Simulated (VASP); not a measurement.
# Ta3N (P3m1) in VASP: a series of runs

Ta3N is run at these levels: PBE; tasks: single point.

Program: VASP 6.6.1. These are calculated values, not measurements. Logs are shortened: lines on timing, memory, paths and dates and some standing lists are left out, and cuts for length are marked.

## 1. The cell of the first run

The structure is trigonal, space group P3m1 (No. 156). Conventional cell: a = 3.022 Å, b = 3.022 Å, c = 7.558 Å, α = 90.00°, β = 90.00°, γ = 120.00°. Ta (site symmetry 3m) has 12 Ta at 2.88 to 3.02 Å and 2 N at 3.78 Å within 3.8 Å. Within 3.1 Å of Ta (site symmetry 3m) lie 3 N at 2.30 Å and 9 Ta at 2.88 to 3.02 Å. Ta (site symmetry 3m) has 3 N at 2.18 Å within 2.9 Å. N (site symmetry 3m) has 6 Ta at 2.18 to 2.30 Å within 2.9 Å.

## 2. Single point, PBE (atom 2 (Ta) moved +0.180 Å along Cartesian [0 0 1])

INCAR reads:

```
SYSTEM = Ta3N
  PREC = Accurate
  ENCUT = 520
  EDIFF = 1E-7
  ISMEAR = 0
  SIGMA = 0.15
  LREAL = .FALSE.
  LASPH = .TRUE.
  NELM = 100
  ALGO = Normal
  ISIF = 2
  LWAVE = .FALSE.
  LCHARG = .FALSE.
  GGA = PE
  NBANDS = 27
```

KPOINTS reads:

```
Automatic mesh
0
G
  18 18 6
  0 0 0
```

POSCAR reads:

```
Ta3N
1.0
    3.0217748255      0.0000000000      0.0000000000
   -1.5108874128      2.6169337634      0.0000000000
    0.0000000000      0.0000000000      7.5575881873
Ta N
3 1
Direct
    0.0000000000      0.0000000000      0.5000000000
    0.3333333333      0.6666666667      0.1974121767
    0.6666666667      0.3333333333      0.8264049453
    0.0000000000      0.0000000000      0.0000000000
```

Potentials or basis: VASP PAW PBE potentials, release 64 (Ta_pv, N).

On the command line:

```
$ cat potpaw_PBE.64/Ta_pv/POTCAR potpaw_PBE.64/N/POTCAR > POTCAR
$ mpirun -np 1 vasp_std > vasp.out
```

OUTCAR:

```text
SYSTEM = Ta3N
   PREC = Accurate
   ENCUT = 520
   EDIFF = 1E-7
   ISMEAR = 0
   LREAL = .FALSE.
   LASPH = .TRUE.
   NELM = 100
   ISIF = 2
   GGA = PE

 ion  position               nearest neighbor table
   1  0.000  0.000  0.500-   2 2.88   2 2.88   2 2.88   3 3.02   3 3.02   3 3.02
   2  0.333  0.667  0.197-   4 2.30   4 2.30   4 2.30   1 2.88   1 2.88   1 2.88   3 3.30   3 3.30
                             3 3.30
   3  0.667  0.333  0.826-   4 2.18   4 2.18   4 2.18   1 3.02   1 3.02   1 3.02   2 3.30   2 3.30
                             2 3.30
   4  0.000  0.000  0.000-   3 2.18   3 2.18   3 2.18   2 2.30   2 2.30   2 2.30

  LATTYP: Found a hexagonal cell.
 ALAT       =     3.0217748255
 C/A-ratio  =     2.5010428055

  Lattice vectors:

 A1 = (   3.0217748255,   0.0000000000,   0.0000000000)
 A2 = (  -1.5108874128,   2.6169337634,   0.0000000000)
 A3 = (   0.0000000000,   0.0000000000,   7.5575881873)

Analysis of symmetry for initial positions (statically):
=====================================================================
 Subroutine PRICEL returns:
 Original cell was already a primitive cell.

 Routine SETGRP: Setting up the symmetry group for a
 hexagonal supercell.

 Subroutine GETGRP returns: Found  6 space group operations
 (whereof  6 operations were pure point group operations)
 out of a pool of 24 trial point group operations.

The static configuration has the point symmetry C_3v.

Analysis of symmetry for dynamics (positions and initial velocities):
=====================================================================
 Subroutine PRICEL returns:
 Original cell was already a primitive cell.

 Routine SETGRP: Setting up the symmetry group for a
 hexagonal supercell.

 Subroutine GETGRP returns: Found  6 space group operations
 (whereof  6 operations were pure point group operations)
 out of a pool of 24 trial point group operations.

The dynamic configuration has the point symmetry C_3v.

 Subroutine INISYM returns: Found  6 space group operations
 (whereof  6 operations are pure point group operations),
 and found     1 'primitive' translations

----------------------------------------------------------------------------------------

                                     Primitive cell

  volume of cell :      59.7638

  direct lattice vectors                    reciprocal lattice vectors
     3.021774826  0.000000000  0.000000000     0.330931343  0.191063300  0.000000000
    -1.510887413  2.616933763  0.000000000     0.000000000  0.382126599  0.000000000
     0.000000000  0.000000000  7.557588187     0.000000000  0.000000000  0.132317345

  length of vectors
     3.021774826  3.021774826  7.557588187     0.382126599  0.382126599  0.132317345

  position of ions in fractional coordinates (direct lattice)
     0.000000000  0.000000000  0.500000000
     0.333333333  0.666666667  0.197412177
     0.666666667  0.333333333  0.826404945
     0.000000000  0.000000000  0.000000000

  ion indices of the primitive-cell ions
   primitive index   ion index
                 1           1
                 2           2
                 3           3
                 4           4

----------------------------------------------------------------------------------------

 KPOINTS: Automatic mesh

Automatic generation of k-mesh.
 Grid dimensions read from file:
 generate k-points for:   18   18    6

 Generating k-lattice:

  Cartesian coordinates                     Fractional coordinates (reciprocal lattice)
     0.018385075  0.010614628  0.000000000     0.055555556  0.000000000  0.000000000
     0.000000000  0.021229256  0.000000000     0.000000000  0.055555556  0.000000000
     0.000000000  0.000000000  0.022052891     0.000000000  0.000000000  0.166666667

  Length of vectors
     0.021229256  0.021229256  0.022052891

  Shift w.r.t. Gamma in fractional coordinates (k-lattice)
     0.000000000  0.000000000  0.000000000

 Subroutine IBZKPT returns following result:
 ===========================================

 Found    202 irreducible k-points:

 Following reciprocal coordinates:
            Coordinates               Weight
  0.000000  0.000000  0.000000      1.000000
  0.055556 -0.000000  0.000000      6.000000
  0.111111 -0.000000  0.000000      6.000000
  0.166667 -0.000000  0.000000      6.000000
  0.222222 -0.000000  0.000000      6.000000
  0.277778 -0.000000  0.000000      6.000000
[... 16 lines left out ...]
  0.333333  0.111111  0.000000     12.000000
  0.388889  0.111111  0.000000     12.000000
 [... further k-points ...]
   k-points           NKPTS =    202   k-points in BZ     NKDIM =    202   number of bands    NBANDS=     27
   number of dos      NEDOS =    301   number of ions     NIONS =      4
   total plane-waves  NPLWV =  32256
   dimension x,y,z NGX =    24 NGY =   24 NGZ =   56
   dimension x,y,z NGXF=    48 NGYF=   48 NGZF=  112
   ions per type =               3   1
   NGX,Y,Z   is equivalent  to a cutoff of  13.20, 13.20, 12.32 a.u.
   NGXF,Y,Z  is equivalent  to a cutoff of  26.41, 26.41, 24.64 a.u.
 SYSTEM =  Ta3N
   PREC   = accura    normal or accurate (medium, high low for compatibility)
   ISTART =      0    job   : 0-new  1-cont  2-samecut
   ICHARG =      2    charge: 1-file 2-atom 10-const
   ISPIN  =      1    spin polarized calculation?
   LNONCOLLINEAR =      F non collinear calculations
   LSORBIT =      F    spin-orbit coupling
   LASPH  =      T    aspherical Exc in radial PAW
   ENCUT  =  520.0 eV  38.22 Ry    6.18 a.u.   5.62  5.62 14.05*2*pi/ulx,y,z
   NELM   =    100;   NELMIN=  2; NELMDL= -5     # of ELM steps
   EDIFF  = 0.1E-06   stopping-criterion for ELM
   LREAL  =      F    real-space projection
   EDIFFG = 0.1E-05   stopping-criterion for IOM
   NSW    =      0    number of steps for IOM
   IBRION =     -1    ionic relax: 0-MD 1-quasi-New 2-CG
   NFREE  =      0    steps in history (QN), initial steepest desc. (CG)
   ISIF   =      2    stress and relaxation
   ISYM   =      2    0-nonsym 1-usesym 2-fastsym
   POTIM  = 0.5000    time-step for ionic-motion
   TEBEG  =    0.0;   TEEND  =   0.0 temperature during run
   PSTRESS=    0.0 pullay stress
   NELECT =      38.0000    total number of electrons
   NUPDOWN=      -1.0000    fix difference up-down
   EMIN   =  10.00;   EMAX   =-10.00  energy-range for DOS
   EFERMI =   0.00;   METHOD = LEGACY
   ISMEAR =     0;   SIGMA  =   0.15  broadening in eV -4-tet -1-fermi 0-gaus
   EFERMI_NEDOS =   21; number of points for ismear=-14 and -15
   IALGO  =     38    algorithm
   IMIX   =      4    mixing-type and parameters
     AMIX     =   0.40;   BMIX     =  1.00
     AMIX_MAG =   1.60;   BMIX_MAG =  1.00
  volume/ion in A,a.u.               =      14.94       100.83
  Fermi-wavevector in a.u.,A,eV,Ry     =   1.407743  2.660248 26.963211  1.981740
  Thomas-Fermi vector in A             =   2.529971
   LORBIT       =      0    0 simple, 1 ext, 2 COOP (PROOUT), +10 PAW based schemes
   GGA     = PE    functional components
   LHFCALC =     F    Hartree Fock is set to
   AEXX    =    0.0000 exact exchange contribution
   IVDW    =     0    specifies the selected vdW correction
   LEPSILON=     F    determine dielectric tensor
   LRPA    =     F    only Hartree local field effects (RPA)
 non-spin polarized calculation
 Gauss-broadening in eV      SIGMA  =   0.15
  energy-cutoff  :      520.00
  volume of cell :       59.76
 maximum number of plane-waves:      1636
 NGX is ok and might be reduce to    24

 number of electron      37.9999998 magnetization

 Free energy of the ion-electron system (eV)
  ---------------------------------------------------
  ext. energy  EPLUGINS =         0.00000000
  ---------------------------------------------------
  free energy    TOTEN  =       -45.38127206 eV

  energy without entropy =      -45.34156421  energy(sigma->0) =      -45.36141814

 E-fermi :   6.6277     XC(G=0): -12.7048

 val. band max:        6.6266893156   @ k =   0.3333   0.2222   0.1667
 cond. band min:       6.6303353773   @ k =  -0.2222   0.5000   0.3333
 fundamental gap:      0.0036460617
 Fermi energy:         6.6277158728

 k-point     1 :       0.0000    0.0000    0.0000
  band No.  band energies     occupation
      1     -28.4649      2.00000
      2     -28.2919      2.00000
      3     -27.8738      2.00000
      4     -27.8738      2.00000
      5     -27.8221      2.00000
      6     -27.8221      2.00000
[... 19 lines left out ...]
     26       9.1579      0.00000
     27      10.3850      0.00000

 k-point     2 :       0.0556   -0.0000    0.0000
  band No.  band energies     occupation
      1     -28.4603      2.00000
      2     -28.2877      2.00000
      3     -27.8974      2.00000
      4     -27.8797      2.00000
      5     -27.8451      2.00000
      6     -27.8269      2.00000
[... 19 lines left out ...]
     26       9.1947      0.00000
     27      10.4417      0.00000

 k-point     3 :       0.1111   -0.0000    0.0000
  band No.  band energies     occupation
      1     -28.4475      2.00000
      2     -28.2767      2.00000
      3     -27.9627      2.00000
      4     -27.9109      2.00000
      5     -27.8967      2.00000
      6     -27.8409      2.00000
[... 19 lines left out ...]
     26       9.3065      0.00000
     27      10.5493      0.00000

 k-point     4 :       0.1667   -0.0000    0.0000
  band No.  band energies     occupation
      1     -28.4297      2.00000
      2     -28.2663      2.00000
      3     -28.0526      2.00000
      4     -28.0095      2.00000
      5     -27.9224      2.00000
      6     -27.8622      2.00000
[... 19 lines left out ...]
     26       9.4840      0.00000
     27      10.6979      0.00000

 k-point     5 :       0.2222   -0.0000    0.0000
  band No.  band energies     occupation
      1     -28.4130      2.00000
      2     -28.2849      2.00000
      3     -28.1314      2.00000
      4     -28.1209      2.00000
      5     -27.9536      2.00000
      6     -27.8884      2.00000
[... 19 lines left out ...]
     26       9.6687      0.00000
     27      10.8871      0.00000

 k-point     6 :       0.2778   -0.0000    0.0000
  band No.  band energies     occupation
      1     -28.4109      2.00000
      2     -28.3673      2.00000
      3     -28.2370      2.00000
      4     -28.1368      2.00000
      5     -27.9865      2.00000
      6     -27.9163      2.00000
[... 444 lines left out ...]
      1     -28.4068      2.00000
      2     -28.3758      2.00000
      3     -28.2455      2.00000
      4     -28.1316      2.00000
      5     -28.0219      2.00000
      6     -27.9596      2.00000
[... 19 lines left out ...]
     26      10.3529      0.00000
     27      11.0899      0.00000

 k-point    22 :       0.2778    0.1111    0.0000
  band No.  band energies     occupation
      1     -28.4648      2.00000
      2     -28.4430      2.00000
      3     -28.2968      2.00000
      4     -28.1159      2.00000
      5     -28.0605      2.00000
      6     -27.9941      2.00000
[... 19 lines left out ...]
     26      10.8896      0.00000
     27      11.2925      0.00000

 k-point    23 :       0.3333    0.1111    0.0000
  band No.  band energies     occupation
      1     -28.5397      2.00000
      2     -28.5023      2.00000
      3     -28.3140      2.00000
      4     -28.1025      2.00000
      5     -28.0872      2.00000
      6     -28.0223      2.00000
[... 19 lines left out ...]
     26      11.3108      0.00000
     27      11.6062      0.00000

 k-point    24 :       0.3889    0.1111    0.0000
  band No.  band energies     occupation
      1     -28.5889      2.00000
      2     -28.5481      2.00000
      3     -28.3213      2.00000
      4     -28.1139      2.00000
      5     -28.0828      2.00000
      6     -28.0407      2.00000
[... 19 lines left out ...]
     26      11.4186      0.00000
     27      11.8729      0.00000

 [... further k-points ...]

------------------------ aborting loop because EDIFF is reached ----------------------------------------

  FORCE on cell =-STRESS in cart. coord.  units (eV):
  Direction    XX          YY          ZZ          XY          YZ          ZX
  --------------------------------------------------------------------------------------
  -------------------------------------------------------------------------------------
  Total       -0.4934159     -0.4934159      0.3097820      0.0000000     -0.0000000      0.0000000
  in kB      -13.2277419    -13.2277419      8.3047915      0.0000000     -0.0000000      0.0000000
  external PRESSURE =      -6.0502308 kB  Pullay stress =       0.0000000 kB

 VOLUME and BASIS-vectors are now :
 -----------------------------------------------------------------------------
  energy-cutoff  :      520.00
  volume of cell :       59.76
      direct lattice vectors                 reciprocal lattice vectors
     3.021774826  0.000000000  0.000000000     0.330931343  0.191063300  0.000000000
    -1.510887413  2.616933763  0.000000000     0.000000000  0.382126599  0.000000000
     0.000000000  0.000000000  7.557588187     0.000000000  0.000000000  0.132317345

 POSITION                                       TOTAL-FORCE (eV/Angst)
 -----------------------------------------------------------------------------------
      0.00000      0.00000      3.77879         0.000000     -0.000000      1.404648
     -0.00000      1.74462      1.49196        -0.000000      0.000000     -2.769281
      1.51089      0.87231      6.24563         0.000000     -0.000000      0.301726
      0.00000      0.00000      0.00000        -0.000000     -0.000000      1.062908
 -----------------------------------------------------------------------------------
    total drift:                               -0.000000      0.000000      0.000010

  FREE ENERGIE OF THE ION-ELECTRON SYSTEM (eV)
  ---------------------------------------------------
  free  energy   TOTEN  =       -45.3812720573 eV

  energy  without entropy=      -45.3415642150  energy(sigma->0) =      -45.36141814
```

Wall time 2.4 min (1 thread of Intel Xeon 6975P-C (Granite Rapids), shared host); peak memory 0.37 GiB.

Results:

- Free energy: -45.3813 eV
- Pressure: -0.6 GPa
- Largest force: 2.769 eV/Å
- Band gap on the k mesh: zero (bands 19 and 20 overlap by 0.61 eV)

Forces on the atoms (eV/Å):
```
Ta   0.000  0.000  1.405
Ta   0.000  0.000 -2.769
Ta   0.000  0.000  0.302
N    0.000  0.000  1.063
```

Stress tensor (GPa, compression positive):
```
-1.32  0.00  0.00
 0.00 -1.32  0.00
 0.00  0.00  0.83
```

Caveat: the cell differs from its parent crystal (atom 2 (Ta) moved +0.180 Å along Cartesian [0 0 1]); spin-orbit coupling is left out, which moves the levels of the heavy elements; forces of over 1 eV/Å act on the atoms, so gaps and moduli don't describe the material at rest.

[end of part 1 of 2]
